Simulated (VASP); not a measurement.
# Al16SiH3 in VASP: single point with PBE

Aim: the single point of Al16SiH3 with PBE.

Everything below comes from runs of VASP 6.6.1. Logs are shortened: lines on timing, memory, paths and dates and some standing lists are left out, and cuts for length are marked.

## 1. The cell of the first run

The cell holds a slab with vacuum, 20 atoms: a = 5.728 Å, b = 5.728 Å, c = 18.075 Å, α = 90.00°, β = 90.00°, γ = 90.00°.

## 2. Single point, PBE

File INCAR:

```
SYSTEM = Al16SiH3
  ALGO = Normal
  EDIFF = 1E-6
  ENCUT = 400
  GGA = PE
  GGA_COMPAT = .False.
  ISIF = 2
  ISMEAR = -1
  LASPH = .True.
  LCHARG = .False.
  LREAL = .False.
  LWAVE = .False.
  NBANDS = 44
  NELM = 120
  NELMDL = -8
  PREC = Accurate
  SIGMA = 0.05
```

File KPOINTS:

```
k-points
0
Gamma
  2 2 1
  0 0 0
```

File POSCAR:

```
Al16SiH3
1.0
    5.7275650000      0.0000000000      0.0000000000
    0.0000000000      5.7275650000      0.0000000000
    0.0000000000      0.0000000000     18.0750000000
Al Si H
16 1 3
Direct
    0.2500000000      0.2500000000      0.0553250000
    0.7500000000      0.2500000000      0.0553250000
    0.2500000000      0.7500000000      0.0553250000
    0.7500000000      0.7500000000      0.0553250000
   -0.0012655029      0.0039358379      0.1781543211
    0.4986996486      0.0025149704      0.1783649429
   -0.0008387750      0.5017655904      0.1753164782
    0.4983031634      0.5031407854      0.1760532664
    0.2469785466      0.2580580764      0.2794630069
    0.7499351337      0.2578906615      0.2793663349
    0.2485230497      0.7484380580      0.2797818516
    0.7483297650      0.7486706126      0.2797462185
   -0.0018412750      0.0071381626      0.3888736526
    0.4986311844      0.0028804118      0.3946284142
    0.0000322964      0.4960290021      0.4017833894
    0.4978697584      0.5033503515      0.3928557688
    0.4997393742      0.9726143810      0.5332531265
    0.5204423153      1.2104069848      0.5677999728
    0.2787082387      0.8632798421      0.5614273657
    0.7013392855      0.8276976220      0.5604036437
```

Potentials or basis: VASP PAW PBE potentials, release 64 (Al, Si, H).

Started as:

```console
$ cat potpaw_PBE.64/Al/POTCAR potpaw_PBE.64/Si/POTCAR potpaw_PBE.64/H/POTCAR > POTCAR
$ mpirun -np 1 vasp_std > vasp.out
```

OUTCAR:

```text
SYSTEM = Al16SiH3
   EDIFF = 1E-6
   ENCUT = 400
   GGA = PE
   ISIF = 2
   ISMEAR = -1
   LASPH = .True.
   LREAL = .False.
   NELM = 120
   NELMDL = -8
   PREC = Accurate

 ion  position               nearest neighbor table
   1  0.250  0.250  0.055-   2 2.86   3 2.86   3 2.86   2 2.86   7 2.97   8 2.98   6 3.00   5 3.00

   2  0.750  0.250  0.055-   1 2.86   4 2.86   4 2.86   1 2.86   7 2.97   8 2.99   5 2.99   6 3.00

   3  0.250  0.750  0.055-   1 2.86   4 2.86   1 2.86   4 2.86   8 2.96   7 2.96   6 3.01   5 3.02
[... 21 lines left out ...]
  14  0.499  0.003  0.395-  17 2.51  16 2.86  13 2.86  16 2.87  13 2.87  12 2.91  11 2.91  10 2.92
                             9 2.92
  15  0.000  0.496  0.402-  13 2.81  16 2.86  16 2.88  13 2.94   9 2.96  10 2.97  11 3.00  12 3.01

  16  0.498  0.503  0.393-  15 2.86  14 2.86  11 2.86  12 2.87  14 2.87   9 2.87  10 2.88  15 2.88

  17  0.500  0.973  0.533-  19 1.50  18 1.50  20 1.50  14 2.51
  18  0.520  0.210  0.568-  17 1.50
  19  0.279  0.863  0.561-  17 1.50
  20  0.701  0.828  0.560-  17 1.50

  LATTYP: Found a simple tetragonal cell.
 ALAT       =     5.7275650000
 C/A-ratio  =     3.1557913354

  Lattice vectors:

 A1 = (   5.7275650000,   0.0000000000,   0.0000000000)
 A2 = (   0.0000000000,   5.7275650000,   0.0000000000)
 A3 = (   0.0000000000,   0.0000000000,  18.0750000000)

Analysis of symmetry for initial positions (statically):
=====================================================================
 Subroutine PRICEL returns:
 Original cell was already a primitive cell.

 Routine SETGRP: Setting up the symmetry group for a
 simple tetragonal supercell.

 Subroutine GETGRP returns: Found  1 space group operations
 (whereof  1 operations were pure point group operations)
 out of a pool of 16 trial point group operations.

The static configuration has the point symmetry C_1 .

Analysis of symmetry for dynamics (positions and initial velocities):
=====================================================================
 Subroutine PRICEL returns:
 Original cell was already a primitive cell.

 Routine SETGRP: Setting up the symmetry group for a
 simple tetragonal supercell.

 Subroutine GETGRP returns: Found  1 space group operations
 (whereof  1 operations were pure point group operations)
 out of a pool of 16 trial point group operations.

The dynamic configuration has the point symmetry C_1 .

 Subroutine INISYM returns: Found  1 space group operations
 (whereof  1 operations are pure point group operations),
 and found     1 'primitive' translations

----------------------------------------------------------------------------------------

                                     Primitive cell

  volume of cell :     592.9504

  direct lattice vectors                    reciprocal lattice vectors
     5.727565000  0.000000000  0.000000000     0.174594265  0.000000000  0.000000000
     0.000000000  5.727565000  0.000000000     0.000000000  0.174594265  0.000000000
     0.000000000  0.000000000 18.075000000     0.000000000  0.000000000  0.055325035

  length of vectors
     5.727565000  5.727565000 18.075000000     0.174594265  0.174594265  0.055325035

  position of ions in fractional coordinates (direct lattice)
     0.250000000  0.250000000  0.055325000
     0.750000000  0.250000000  0.055325000
     0.250000000  0.750000000  0.055325000
     0.750000000  0.750000000  0.055325000
     0.998734497  0.003935838  0.178154321
     0.498699649  0.002514970  0.178364943
[... 12 lines left out ...]
     0.278708239  0.863279842  0.561427366
     0.701339285  0.827697622  0.560403644

  ion indices of the primitive-cell ions
   primitive index   ion index
                 1           1
                 2           2
                 3           3
                 4           4
                 5           5
                 6           6
[... 12 lines left out ...]
                19          19
                20          20

----------------------------------------------------------------------------------------

 KPOINTS: k-points

Automatic generation of k-mesh.
 Grid dimensions read from file:
 generate k-points for:    2    2    1

 Generating k-lattice:

  Cartesian coordinates                     Fractional coordinates (reciprocal lattice)
     0.087297132  0.000000000  0.000000000     0.500000000  0.000000000  0.000000000
     0.000000000  0.087297132  0.000000000     0.000000000  0.500000000  0.000000000
     0.000000000  0.000000000  0.055325035     0.000000000  0.000000000  1.000000000

  Length of vectors
     0.087297132  0.087297132  0.055325035

  Shift w.r.t. Gamma in fractional coordinates (k-lattice)
     0.000000000  0.000000000  0.000000000

 Subroutine IBZKPT returns following result:
 ===========================================

 Found      4 irreducible k-points:

 Following reciprocal coordinates:
            Coordinates               Weight
  0.000000  0.000000  0.000000      1.000000
  0.500000  0.000000  0.000000      1.000000
  0.000000  0.500000  0.000000      1.000000
  0.500000  0.500000  0.000000      1.000000
   k-points           NKPTS =      4   k-points in BZ     NKDIM =      4   number of bands    NBANDS=     44
   number of dos      NEDOS =    301   number of ions     NIONS =     20
   total plane-waves  NPLWV = 192000
   dimension x,y,z NGX =    40 NGY =   40 NGZ =  120
   dimension x,y,z NGXF=    80 NGYF=   80 NGZF=  240
   ions per type =              16   1   3
   NGX,Y,Z   is equivalent  to a cutoff of  11.61, 11.61, 11.04 a.u.
   NGXF,Y,Z  is equivalent  to a cutoff of  23.22, 23.22, 22.07 a.u.
 SYSTEM =  Al16SiH3
   PREC   = accura    normal or accurate (medium, high low for compatibility)
   ISTART =      0    job   : 0-new  1-cont  2-samecut
   ICHARG =      2    charge: 1-file 2-atom 10-const
   ISPIN  =      1    spin polarized calculation?
   LNONCOLLINEAR =      F non collinear calculations
   LSORBIT =      F    spin-orbit coupling
   LASPH  =      T    aspherical Exc in radial PAW
   ENCUT  =  400.0 eV  29.40 Ry    5.42 a.u.   9.34  9.34 29.48*2*pi/ulx,y,z
   NELM   =    120;   NELMIN=  2; NELMDL= -8     # of ELM steps
   EDIFF  = 0.1E-05   stopping-criterion for ELM
   LREAL  =      F    real-space projection
   EDIFFG = 0.1E-04   stopping-criterion for IOM
   NSW    =      0    number of steps for IOM
   IBRION =     -1    ionic relax: 0-MD 1-quasi-New 2-CG
   NFREE  =      0    steps in history (QN), initial steepest desc. (CG)
   ISIF   =      2    stress and relaxation
   ISYM   =      2    0-nonsym 1-usesym 2-fastsym
   POTIM  = 0.5000    time-step for ionic-motion
   TEBEG  =    0.0;   TEEND  =   0.0 temperature during run
   PSTRESS=    0.0 pullay stress
   NELECT =      55.0000    total number of electrons
   NUPDOWN=      -1.0000    fix difference up-down
   EMIN   =  10.00;   EMAX   =-10.00  energy-range for DOS
   EFERMI =   0.00;   METHOD = LEGACY
   ISMEAR =    -1;   SIGMA  =   0.05  broadening in eV -4-tet -1-fermi 0-gaus
   EFERMI_NEDOS =   21; number of points for ismear=-14 and -15
   IALGO  =     38    algorithm
   IMIX   =      4    mixing-type and parameters
     AMIX     =   0.40;   BMIX     =  1.00
     AMIX_MAG =   1.60;   BMIX_MAG =  1.00
  volume/ion in A,a.u.               =      29.65       200.07
  Fermi-wavevector in a.u.,A,eV,Ry     =   0.741065  1.400410  7.472010  0.549177
  Thomas-Fermi vector in A             =   1.835617
   LORBIT       =      0    0 simple, 1 ext, 2 COOP (PROOUT), +10 PAW based schemes
   GGA     = PE    functional components
   LHFCALC =     F    Hartree Fock is set to
   AEXX    =    0.0000 exact exchange contribution
   IVDW    =     0    specifies the selected vdW correction
   LEPSILON=     F    determine dielectric tensor
   LRPA    =     F    only Hartree local field effects (RPA)
 non-spin polarized calculation
  energy-cutoff  :      400.00
  volume of cell :      592.95
 maximum number of plane-waves:     10820
 NGX is ok and might be reduce to    40

 number of electron      55.0000002 magnetization

 Free energy of the ion-electron system (eV)
  ---------------------------------------------------
  ext. energy  EPLUGINS =         0.00000000
  ---------------------------------------------------
  free energy    TOTEN  =       -70.53252557 eV

  energy without entropy =      -70.43965223  energy(sigma->0) =      -70.48608890

 E-fermi :   1.6812     XC(G=0):  -6.2452

 val. band max:        1.6207796708   @ k =   0.0000   0.0000   0.0000
 cond. band min:       1.6817440888   @ k =   0.5000   0.5000   0.0000
 fundamental gap:      0.0609644180
 Fermi energy:         1.6812331575

 k-point     1 :       0.0000    0.0000    0.0000
  band No.  band energies     occupation
      1      -9.0500      2.00000
      2      -7.6661      2.00000
      3      -7.0837      2.00000
      4      -5.5758      2.00000
      5      -4.6937      2.00000
      6      -4.6112      2.00000
[... 31 lines left out ...]
     38       3.7016      0.00000
     39       3.7806      0.00000

 k-point     2 :       0.5000    0.0000    0.0000
  band No.  band energies     occupation
      1      -7.9577      2.00000
      2      -7.9169      2.00000
      3      -7.2261      2.00000
      4      -6.4098      2.00000
      5      -6.3198      2.00000
      6      -4.5702      2.00000
[... 31 lines left out ...]
     38       4.3750      0.00000
     39       4.6175      0.00000

 k-point     3 :       0.0000    0.5000    0.0000
  band No.  band energies     occupation
      1      -7.9517      2.00000
      2      -7.9243      2.00000
      3      -7.2241      2.00000
      4      -6.4194      2.00000
      5      -6.3125      2.00000
      6      -4.5870      2.00000
[... 31 lines left out ...]
     38       4.4554      0.00000
     39       4.5739      0.00000

 k-point     4 :       0.5000    0.5000    0.0000
  band No.  band energies     occupation
      1      -7.2251      2.00000
      2      -6.8449      2.00000
      3      -6.8389      2.00000
      4      -6.7735      2.00000
      5      -6.7167      2.00000
      6      -5.3398      2.00000
[... 31 lines left out ...]
     38       4.1005      0.00000
     39       4.1238      0.00000
 [bands above 39 left out]

------------------------ aborting loop because EDIFF is reached ----------------------------------------

  FORCE on cell =-STRESS in cart. coord.  units (eV):
  Direction    XX          YY          ZZ          XY          YZ          ZX
  --------------------------------------------------------------------------------------
  -------------------------------------------------------------------------------------
  Total       -7.5079397     -7.2370932     -0.2359881      0.0436476     -0.0408010      0.0417027
  in kB      -20.2867744    -19.5549356     -0.6376500      0.1179377     -0.1102461      0.1126824
  external PRESSURE =     -13.4931200 kB  Pullay stress =       0.0000000 kB

 VOLUME and BASIS-vectors are now :
 -----------------------------------------------------------------------------
  energy-cutoff  :      400.00
  volume of cell :      592.95
      direct lattice vectors                 reciprocal lattice vectors
     5.727565000  0.000000000  0.000000000     0.174594265  0.000000000  0.000000000
     0.000000000  5.727565000  0.000000000     0.000000000  0.174594265  0.000000000
     0.000000000  0.000000000 18.075000000     0.000000000  0.000000000  0.055325035

 POSITION                                       TOTAL-FORCE (eV/Angst)
 -----------------------------------------------------------------------------------
      1.43189      1.43189      1.00000        -0.015734      0.013671     -0.062237
      4.29567      1.43189      1.00000         0.011012     -0.008775     -0.045670
      1.43189      4.29567      1.00000         0.070986     -0.006745      0.031477
      4.29567      4.29567      1.00000        -0.076263      0.015640      0.053163
      5.72032      0.02254      3.22014        -0.000290      0.000097      0.003775
      2.85633      0.01440      3.22395         0.000114      0.007145      0.006424
[... 12 lines left out ...]
      1.59632      4.94449     10.14780         0.017193      0.008091     -0.026871
      4.01697      4.74069     10.12930        -0.053174      0.039154     -0.036297
 -----------------------------------------------------------------------------------
    total drift:                               -0.000023     -0.000146     -0.000289

  FREE ENERGIE OF THE ION-ELECTRON SYSTEM (eV)
  ---------------------------------------------------
  free  energy   TOTEN  =       -70.5325255722 eV

  energy  without entropy=      -70.4396522310  energy(sigma->0) =      -70.48608890
```

Wall time 4.4 min (1 thread of Intel Xeon (Emerald Rapids), shared host); peak memory 0.49 GiB.

What came out:

```yaml
Free_energy: -70.5325 eV
Largest_force: 0.094 eV/Å
Band_gap_on_the_k_mesh: zero (an odd number of electrons rules out a gap without spin polarisation)
```

Forces in eV/Å, atoms in the order of the input:
```
Al  -0.016  0.014 -0.062
Al   0.011 -0.009 -0.046
Al   0.071 -0.007  0.031
Al  -0.076  0.016  0.053
Al   0.000  0.000  0.004
Al   0.000  0.007  0.006
Al  -0.002 -0.005 -0.001
Al   0.002 -0.010 -0.005
Al   0.012  0.004 -0.001
Al  -0.008  0.003 -0.001
Al   0.001 -0.004 -0.005
Al   0.003 -0.005 -0.007
Al  -0.001 -0.001  0.005
Al   0.000  0.010  0.042
Al   0.000  0.000  0.010
Al  -0.002 -0.015  0.029
Si   0.045 -0.017  0.044
H   -0.003 -0.028 -0.033
H    0.017  0.008 -0.027
H   -0.053  0.039 -0.036
```

Caveat: the k points lie up to 0.55 Å⁻¹ apart, too coarse for converged energies and pressures of a metal; there is no dipole correction, which matters where the two faces differ.

The gap in the log of VASP goes by the Fermi energy; the results here count the filled bands.